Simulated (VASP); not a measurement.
# HPt12 in VASP: single point with PBE

Aim: the single point of HPt12 with PBE.

Everything below comes from runs of VASP 6.6.1. Logs are shortened: lines on timing, memory, paths and dates and some standing lists are left out, and cuts for length are marked.

## Step 1: The cell of the first run

The cell holds a slab with vacuum, 13 atoms: a = 5.614 Å, b = 5.614 Å, c = 20.119 Å, α = 90.00°, β = 90.00°, γ = 120.00°.

## Step 2: Single point, PBE

INCAR reads:

```
PREC = Accurate
ENCUT = 520
EDIFF = 1E-6
ISMEAR = 0
SIGMA = 0.1
LREAL = F
LASPH = T
NELM = 100
ALGO = Normal
ISIF = 2
LWAVE = F
LCHARG = F
LDIPOL = T
IDIPOL = 3
DIPOL = 0.5 0.5 0.327
GGA = PE
NBANDS = 72
```

KPOINTS reads:

```
Automatic mesh
0
Gamma
  6 6 1
```

POSCAR reads:

```
HPt12
1.0
    5.6143281343      0.0000000000      0.0000000000
   -2.8071640672      4.8621507895      0.0000000000
    0.0000000000      0.0000000000     20.1192653717
Pt H
12 1
Direct
    0.3333333333      0.1666666667      0.1988144162
    0.3333333333      0.6666666667      0.1988144162
    0.8333333333      0.1666666667      0.1988144162
    0.8333333333      0.6666666667      0.1988144162
    0.1666666667      0.3333333333      0.3136150014
    0.1666666667      0.8333333333      0.3136150014
    0.6666666667      0.3333333333      0.3136150014
    0.6666666667      0.8333333333      0.3136150014
    0.0000000000      0.0000000000      0.4284085533
    0.0000000000      0.5000000000      0.4284085533
    0.5000000000      0.0000000000      0.4284085533
    0.5000000000      0.5000000000      0.4284085533
    0.0833333333      0.3333333333      0.4833993599
```

Potentials or basis: VASP PAW PBE potentials, release 64 (Pt, H).

Started as:

```
> cat potpaw_PBE.64/Pt/POTCAR potpaw_PBE.64/H/POTCAR > POTCAR
> mpirun -np 1 vasp_std > vasp.out
```

OUTCAR:

```text
PREC = Accurate
   ENCUT = 520
   EDIFF = 1E-6
   ISMEAR = 0
   LREAL = F
   LASPH = T
   NELM = 100
   ISIF = 2
   GGA = PE

 ion  position               nearest neighbor table
   1  0.333  0.167  0.199-   4 2.81   4 2.81   3 2.81   3 2.81   2 2.81   2 2.81   5 2.82   7 2.82
                             6 2.82
   2  0.333  0.667  0.199-   3 2.81   3 2.81   4 2.81   4 2.81   1 2.81   1 2.81   6 2.82   8 2.82
                             5 2.82
   3  0.833  0.167  0.199-   2 2.81   2 2.81   1 2.81   1 2.81   4 2.81   4 2.81   7 2.82   5 2.82
                             8 2.82
   4  0.833  0.667  0.199-   1 2.81   1 2.81   2 2.81   2 2.81   3 2.81   3 2.81   8 2.82   6 2.82
                             7 2.82
   5  0.167  0.333  0.314-   8 2.81   8 2.81   7 2.81   7 2.81   6 2.81   6 2.81  12 2.82   9 2.82
                            10 2.82   1 2.82   3 2.82   2 2.82
   6  0.167  0.833  0.314-   7 2.81   7 2.81   8 2.81   8 2.81   5 2.81   5 2.81  11 2.82  10 2.82
                             9 2.82   2 2.82   4 2.82   1 2.82
   7  0.667  0.333  0.314-   6 2.81   6 2.81   5 2.81   5 2.81   8 2.81   8 2.81  10 2.82  11 2.82
                            12 2.82   3 2.82   1 2.82   4 2.82
   8  0.667  0.833  0.314-   5 2.81   5 2.81   6 2.81   6 2.81   7 2.81   7 2.81   9 2.82  12 2.82
                            11 2.82   4 2.82   2 2.82   3 2.82
   9  0.000  0.000  0.428-  13 2.02  12 2.81  12 2.81  11 2.81  11 2.81  10 2.81  10 2.81   8 2.82
                             5 2.82   6 2.82
  10  0.000  0.500  0.428-  13 1.66  11 2.81  11 2.81  12 2.81  12 2.81   9 2.81   9 2.81   7 2.82
                             6 2.82   5 2.82
  11  0.500  0.000  0.428-  10 2.81  10 2.81   9 2.81   9 2.81  12 2.81  12 2.81   6 2.82   7 2.82
                             8 2.82
  12  0.500  0.500  0.428-   9 2.81   9 2.81  10 2.81  10 2.81  11 2.81  11 2.81   5 2.82   8 2.82
                             7 2.82
  13  0.083  0.333  0.483-  10 1.66   9 2.02

  LATTYP: Found a hexagonal cell.
 ALAT       =     5.6143281343
 C/A-ratio  =     3.5835570865

  Lattice vectors:

 A1 = (   5.6143281343,   0.0000000000,   0.0000000000)
 A2 = (  -2.8071640672,   4.8621507895,   0.0000000000)
 A3 = (   0.0000000000,   0.0000000000,  20.1192653717)

Analysis of symmetry for initial positions (statically):
=====================================================================
 Subroutine PRICEL returns:
 Original cell was already a primitive cell.

 Routine SETGRP: Setting up the symmetry group for a
 hexagonal supercell.

 Subroutine GETGRP returns: Found  1 space group operations
 (whereof  1 operations were pure point group operations)
 out of a pool of 24 trial point group operations.

The static configuration has the point symmetry C_1 .

Analysis of symmetry for dynamics (positions and initial velocities):
=====================================================================
 Subroutine PRICEL returns:
 Original cell was already a primitive cell.

 Routine SETGRP: Setting up the symmetry group for a
 hexagonal supercell.

 Subroutine GETGRP returns: Found  1 space group operations
 (whereof  1 operations were pure point group operations)
 out of a pool of 24 trial point group operations.

The dynamic configuration has the point symmetry C_1 .

 Subroutine INISYM returns: Found  1 space group operations
 (whereof  1 operations are pure point group operations),
 and found     1 'primitive' translations

----------------------------------------------------------------------------------------

                                     Primitive cell

  volume of cell :     549.2099

  direct lattice vectors                    reciprocal lattice vectors
     5.614328134  0.000000000  0.000000000     0.178115703  0.102835149  0.000000000
    -2.807164067  4.862150790  0.000000000     0.000000000  0.205670298  0.000000000
     0.000000000  0.000000000 20.119265372     0.000000000  0.000000000  0.049703604

  length of vectors
     5.614328134  5.614328134 20.119265372     0.205670298  0.205670298  0.049703604

  position of ions in fractional coordinates (direct lattice)
     0.333333333  0.166666667  0.198814416
     0.333333333  0.666666667  0.198814416
     0.833333333  0.166666667  0.198814416
     0.833333333  0.666666667  0.198814416
     0.166666667  0.333333333  0.313615001
     0.166666667  0.833333333  0.313615001
     0.666666667  0.333333333  0.313615001
     0.666666667  0.833333333  0.313615001
     0.000000000  0.000000000  0.428408553
     0.000000000  0.500000000  0.428408553
     0.500000000  0.000000000  0.428408553
     0.500000000  0.500000000  0.428408553
     0.083333333  0.333333333  0.483399360

  ion indices of the primitive-cell ions
   primitive index   ion index
                 1           1
                 2           2
                 3           3
                 4           4
                 5           5
                 6           6
                 7           7
                 8           8
                 9           9
                10          10
                11          11
                12          12
                13          13

----------------------------------------------------------------------------------------

 KPOINTS: Automatic mesh

Automatic generation of k-mesh.
 Grid dimensions read from file:
 generate k-points for:    6    6    1

 Generating k-lattice:

  Cartesian coordinates                     Fractional coordinates (reciprocal lattice)
     0.029685950  0.017139191  0.000000000     0.166666667 -0.000000000  0.000000000
     0.000000000  0.034278383  0.000000000     0.000000000  0.166666667  0.000000000
     0.000000000  0.000000000  0.049703604     0.000000000  0.000000000  1.000000000

  Length of vectors
     0.034278383  0.034278383  0.049703604

  Shift w.r.t. Gamma in fractional coordinates (k-lattice)
     0.000000000  0.000000000  0.000000000

 Subroutine IBZKPT returns following result:
 ===========================================

 Found     20 irreducible k-points:

 Following reciprocal coordinates:
            Coordinates               Weight
  0.000000  0.000000  0.000000      1.000000
  0.166667 -0.000000  0.000000      2.000000
  0.000000  0.166667  0.000000      2.000000
 -0.166667  0.166667  0.000000      2.000000
  0.333333 -0.000000  0.000000      2.000000
  0.000000  0.333333  0.000000      2.000000
[... 12 lines left out ...]
  0.500000 -0.166667  0.000000      2.000000
  0.333333  0.333333  0.000000      2.000000
   k-points           NKPTS =     20   k-points in BZ     NKDIM =     20   number of bands    NBANDS=     72
   number of dos      NEDOS =    301   number of ions     NIONS =     13
   total plane-waves  NPLWV = 264600
   dimension x,y,z NGX =    42 NGY =   42 NGZ =  150
   dimension x,y,z NGXF=    84 NGYF=   84 NGZF=  300
   ions per type =              12   1
   NGX,Y,Z   is equivalent  to a cutoff of  12.44, 12.44, 12.39 a.u.
   NGXF,Y,Z  is equivalent  to a cutoff of  24.87, 24.87, 24.79 a.u.
 SYSTEM =  unknown system
   PREC   = accura    normal or accurate (medium, high low for compatibility)
   ISTART =      0    job   : 0-new  1-cont  2-samecut
   ICHARG =      2    charge: 1-file 2-atom 10-const
   ISPIN  =      1    spin polarized calculation?
   LNONCOLLINEAR =      F non collinear calculations
   LSORBIT =      F    spin-orbit coupling
   LASPH  =      T    aspherical Exc in radial PAW
   ENCUT  =  520.0 eV  38.22 Ry    6.18 a.u.  10.44 10.44 37.41*2*pi/ulx,y,z
   NELM   =    100;   NELMIN=  2; NELMDL= -5     # of ELM steps
   EDIFF  = 0.1E-05   stopping-criterion for ELM
   LREAL  =      F    real-space projection
   EDIFFG = 0.1E-04   stopping-criterion for IOM
   NSW    =      0    number of steps for IOM
   IBRION =     -1    ionic relax: 0-MD 1-quasi-New 2-CG
   NFREE  =      0    steps in history (QN), initial steepest desc. (CG)
   ISIF   =      2    stress and relaxation
   ISYM   =      2    0-nonsym 1-usesym 2-fastsym
   POTIM  = 0.5000    time-step for ionic-motion
   TEBEG  =    0.0;   TEEND  =   0.0 temperature during run
   PSTRESS=    0.0 pullay stress
   NELECT =     121.0000    total number of electrons
   NUPDOWN=      -1.0000    fix difference up-down
   EMIN   =  10.00;   EMAX   =-10.00  energy-range for DOS
   EFERMI =   0.00;   METHOD = LEGACY
   ISMEAR =     0;   SIGMA  =   0.10  broadening in eV -4-tet -1-fermi 0-gaus
   EFERMI_NEDOS =   21; number of points for ismear=-14 and -15
   IALGO  =     38    algorithm
   IMIX   =      4    mixing-type and parameters
     AMIX     =   0.40;   BMIX     =  1.00
     AMIX_MAG =   1.60;   BMIX_MAG =  1.00
  volume/ion in A,a.u.               =      42.25       285.10
  Fermi-wavevector in a.u.,A,eV,Ry     =   0.988759  1.868484 13.301663  0.977645
  Thomas-Fermi vector in A             =   2.120309
   LORBIT       =      0    0 simple, 1 ext, 2 COOP (PROOUT), +10 PAW based schemes
   GGA     = PE    functional components
   LHFCALC =     F    Hartree Fock is set to
   AEXX    =    0.0000 exact exchange contribution
   IVDW    =     0    specifies the selected vdW correction
   LEPSILON=     F    determine dielectric tensor
   LRPA    =     F    only Hartree local field effects (RPA)
 non-spin polarized calculation
 Gauss-broadening in eV      SIGMA  =   0.10
  energy-cutoff  :      520.00
  volume of cell :      549.21
 maximum number of plane-waves:     14831
 NGX is ok and might be reduce to    42

 dipolmoment           0.000000      0.000000      0.230741 electrons x Angstroem

 number of electron     120.9999984 magnetization

 dipolmoment           0.000000      0.000000     -0.015370 electrons x Angstroem

 Free energy of the ion-electron system (eV)
  ---------------------------------------------------
  ext. energy  EPLUGINS =         0.00000000
  ---------------------------------------------------
  free energy    TOTEN  =       -71.80788494 eV

  energy without entropy =      -71.66009542  energy(sigma->0) =      -71.73399018

 E-fermi :  -0.2081     XC(G=0):  -5.4699

 val. band max:       -0.2089423226   @ k =   0.0000   0.3333   0.0000
 cond. band min:      -0.2077847210   @ k =  -0.3333   0.3333   0.0000
 fundamental gap:      0.0011576016
 Fermi energy:        -0.2081038371

 k-point     1 :       0.0000    0.0000    0.0000
  band No.  band energies     occupation
      1      -9.1299      2.00000
      2      -7.8280      2.00000
      3      -6.9233      2.00000
      4      -6.5287      2.00000
      5      -6.3890      2.00000
      6      -6.3850      2.00000
[... 64 lines left out ...]
     71       2.6659      0.00000
     72       2.6819      0.00000

 k-point     2 :       0.1667   -0.0000    0.0000
  band No.  band energies     occupation
      1      -8.9028      2.00000
      2      -7.6527      2.00000
      3      -6.7150      2.00000
      4      -6.4268      2.00000
      5      -6.3360      2.00000
      6      -6.2107      2.00000
[... 64 lines left out ...]
     71       3.0690      0.00000
     72       3.6682      0.00000

 k-point     3 :       0.0000    0.1667    0.0000
  band No.  band energies     occupation
      1      -8.8975      2.00000
      2      -7.6314      2.00000
      3      -6.7063      2.00000
      4      -6.4006      2.00000
      5      -6.3505      2.00000
      6      -6.2098      2.00000
[... 1264 lines left out ...]
     71       3.6694      0.00000
     72       4.4832      0.00000

 k-point    20 :       0.3333    0.3333    0.0000
  band No.  band energies     occupation
      1      -7.2082      2.00000
      2      -6.7228      2.00000
      3      -6.6951      2.00000
      4      -6.3661      2.00000
      5      -5.4874      2.00000
      6      -5.4490      2.00000
[... 64 lines left out ...]
     71       4.7443      0.00000
     72       4.8464      0.00000

------------------------ aborting loop because EDIFF is reached ----------------------------------------

 vacuum level on the upper side and lower side of the slab       (xc-potential included)        -0.162        -0.059

  FORCE on cell =-STRESS in cart. coord.  units (eV):
  Direction    XX          YY          ZZ          XY          YZ          ZX
  --------------------------------------------------------------------------------------
  -------------------------------------------------------------------------------------
  Total      -17.7332187    -18.0844620      0.8177441      0.0365723     -0.3390925      0.2755318
  in kB      -51.7320653    -52.7567265      2.3855564      0.1066901     -0.9892143      0.8037925
  external PRESSURE =     -34.0344118 kB  Pullay stress =       0.0000000 kB

 VOLUME and BASIS-vectors are now :
 -----------------------------------------------------------------------------
  energy-cutoff  :      520.00
  volume of cell :      549.21
      direct lattice vectors                 reciprocal lattice vectors
     5.614328134  0.000000000  0.000000000     0.178115703  0.102835149  0.000000000
    -2.807164067  4.862150790  0.000000000     0.000000000  0.205670298  0.000000000
     0.000000000  0.000000000 20.119265372     0.000000000  0.000000000  0.049703604

 POSITION                                       TOTAL-FORCE (eV/Angst)
 -----------------------------------------------------------------------------------
      1.40358      0.81036      4.00000         0.027791     -0.010913     -0.109355
     -0.00000      3.24143      4.00000        -0.004231      0.040036     -0.019833
      4.21075      0.81036      4.00000        -0.035688     -0.015017     -0.000671
      2.80716      3.24143      4.00000         0.013559      0.004548      0.073906
      0.00000      1.62072      6.30970         0.032323     -0.009984     -0.222870
     -1.40358      4.05179      6.30970         0.001721      0.070766      0.035954
      2.80716      1.62072      6.30970        -0.087624     -0.022243     -0.068240
      1.40358      4.05179      6.30970        -0.010813     -0.025846     -0.052772
      0.00000      0.00000      8.61927         0.055785     -0.094788      0.261874
     -1.40358      2.43108      8.61927        -0.190984      0.205343      0.217783
      2.80716      0.00000      8.61927        -0.127870     -0.029022     -0.184978
      1.40358      2.43108      8.61927         0.205962      0.088307      0.052805
     -0.46786      1.62072      9.72564         0.120071     -0.201187      0.016397
 -----------------------------------------------------------------------------------
    total drift:                                0.000013      0.000012      0.000070

  FREE ENERGIE OF THE ION-ELECTRON SYSTEM (eV)
  ---------------------------------------------------
  free  energy   TOTEN  =       -71.8078849435 eV

  energy  without entropy=      -71.6600954156  energy(sigma->0) =      -71.73399018

 vacuum level on the upper side and lower side of the slab         5.430         5.536
```

Wall time 30 min (1 thread of Intel Xeon Platinum 8488C (Sapphire Rapids), shared host); peak memory 0.9 GiB.

What came out:

| Item | Value |
| --- | --- |
| Free energy | -71.8079 eV |
| Largest force | 0.355 eV/Å |
| Band gap on the k mesh | zero (an odd number of electrons rules out a gap without spin polarisation) |

Forces on the atoms (eV/Å):
```
Pt   0.028 -0.011 -0.109
Pt  -0.004  0.040 -0.020
Pt  -0.036 -0.015 -0.001
Pt   0.014  0.005  0.074
Pt   0.032 -0.010 -0.223
Pt   0.002  0.071  0.036
Pt  -0.088 -0.022 -0.068
Pt  -0.011 -0.026 -0.053
Pt   0.056 -0.095  0.262
Pt  -0.191  0.205  0.218
Pt  -0.128 -0.029 -0.185
Pt   0.206  0.088  0.053
H    0.120 -0.201  0.016
```

Caveat: spin-orbit coupling is left out, which moves the levels of the heavy elements.
